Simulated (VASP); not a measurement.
**WS2: single point with PBE+D3(BJ)**

WS2, a slab with vacuum:

```
W S
1.0
     3.61588    0.00000    0.00000
    -1.80794    3.13144    0.00000
     0.00000    0.00000   20.06684
W S
1 2
Direct
  0.00000 0.00000 0.50000
  0.33333 0.66667 0.57642
  0.66667 0.33333 0.42358
```

```
Program             : VASP 6.6.1
Task                : single point
Functional          : PBE
Dispersion          : D3(BJ)
Potentials or basis : VASP PAW PBE potentials, release 64 (W_sv, S)
Cutoff              : 400 eV
k mesh              : 12 × 12 × 1
Occupations         : gaussian, width 0.05 eV
Spin                : no spin polarisation
```

| Property | Result |
| --- | --- |
| Largest force | 1.932 eV/Å |
| Band gap on the k mesh | zero (bands 13 and 14 overlap by 0.79 eV) |
| Dispersion energy per atom | -0.236 eV |

Forces in eV/Å, atoms in the order of the input:
```
W    0.000  0.000  0.000
S    0.000  0.000 -1.932
S    0.000  0.000  1.932
```

Levels at points of the mesh, in eV from the Fermi level:
| k point | band 11 | band 12 | band 13 | band 14 | band 15 | band 16 |
| --- | --- | --- | --- | --- | --- | --- |
| (0.00, 0.00, 0.00) | -1.06 | -1.06 | -0.68 | -0.68 | -0.01 | 2.86 |
| (0.50, 0.00, 0.00) | -2.59 | -2.13 | -1.14 | 0.59 | 0.97 | 3.11 |

Run time: 99 s on 1 thread of Intel Xeon 8481C, with other jobs on the host, peak memory 0.28 GiB.

Caveat: spin-orbit coupling is left out, which moves the levels of the heavy elements.
